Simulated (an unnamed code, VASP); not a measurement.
This is a calculation of Sb for the unnamed code.

File input.yaml:

```yaml
crystal:
  lattice:
    - [2.1250856202, 1.2269187549, 3.7072099901]
    - [-2.1250856202, 1.2269187549, 3.7072099901]
    - [0.0, -2.4538375098, 3.7072099901]
  atoms:
    - { symbol: Sb, position: [0.76651, 0.76651, 0.76651] }
    - { symbol: Sb, position: [0.23349, 0.23349, 0.23349] }
hamiltonian:
  xc: r2scan
  pseudopotentials: { kind: paw }
kpoints:
  mp_grid: { grid: [8, 8, 8] }
scf:
  occupations: { method: fermi_dirac, width: 0.05 }
output:
  forces: true
  stress: true
  eigenvalues: true
```

Potentials or basis: unnamed-code PAW.

Command:

```bash
$ dft run input.yaml --threads 2 --pin off --max-ram 5632MiB --backend cpu --events-out ev --progress --plain --runs-dir out
```

Set up the same calculation for VASP 6.6.1. Potentials there: VASP PAW PBE potentials, release 64 (Sb_d_GW).

As run (the cutoff follows the program's own potentials):

The input POSCAR:

```
Sb
1.0
    2.1250856202      1.2269187549      3.7072099901
   -2.1250856202      1.2269187549      3.7072099901
    0.0000000000     -2.4538375098      3.7072099901
Sb
2
Direct
    0.7665100000      0.7665100000      0.7665100000
    0.2334900000      0.2334900000      0.2334900000
```

Contents of INCAR.step1:

```
SYSTEM = Sb
  ALGO = Normal
  EDIFF = 1E-5
  ENCUT = 550
  GGA = PE
  GGA_COMPAT = .FALSE.
  ISMEAR = -1
  LASPH = .TRUE.
  LCHARG = .FALSE.
  LREAL = .FALSE.
  LWAVE = .TRUE.
  NBANDS = 22
  NELM = 120
  PREC = Accurate
  SIGMA = 0.05
```

Contents of INCAR.step2:

```
SYSTEM = Sb
  ALGO = Normal
  EDIFF = 1E-6
  ENCUT = 550
  GGA_COMPAT = .FALSE.
  ISIF = 2
  ISMEAR = -1
  ISTART = 1
  LASPH = .TRUE.
  LCHARG = .FALSE.
  LMIXTAU = .TRUE.
  LREAL = .FALSE.
  LWAVE = .FALSE.
  METAGGA = R2SCAN
  NBANDS = 22
  NELM = 120
  PREC = Accurate
  SIGMA = 0.05
```

Contents of KPOINTS:

```
k-points
0
G
  8 8 8
  0 0 0
```

Potentials or basis: VASP PAW PBE potentials, release 64 (Sb_d_GW).

Launch:

```sh
$ cat potpaw_PBE.64/Sb_d_GW/POTCAR > POTCAR
$ cp INCAR.step1 INCAR
$ mpirun -np 1 vasp_std > vasp.out
$ cp INCAR.step2 INCAR
$ mpirun -np 1 vasp_std > vasp.out
```

Both were run:

|  | VASP | unnamed code | unnamed code less VASP |
| --- | --- | --- | --- |
| gap on the k mesh at the Fermi level (eV) | none | none | - |
| pressure (GPa) | 4.4 | 4.4 | +0.03 |
| traceless stress, the component that is largest in VASP (GPa) | -0.53 | -0.52 | +0.007 |
| rms of the force components (eV/Å) | 0.138 | 0.129 | -0.0096 |

VASP's potentials were made for PBE, not for r2SCAN. Atom by atom the forces differ by 0.010 eV/Å (rms over components). A gap of «none» marks a metal or a gap that the smearing closes.

Neither program's run includes spin-orbit coupling.

How long it took:

- unnamed code: 6.1 s of wall time on 2 threads of an Arm Neoverse V1, started by `dft run input.yaml --threads 2 --pin off --max-ram 5632MiB --backend cpu --events-out ev --progress --plain --runs-dir out`.

Each time is that of a single run on a shared host, so it is rough. A time includes anything else that the run computed. The unnamed code was a development build.
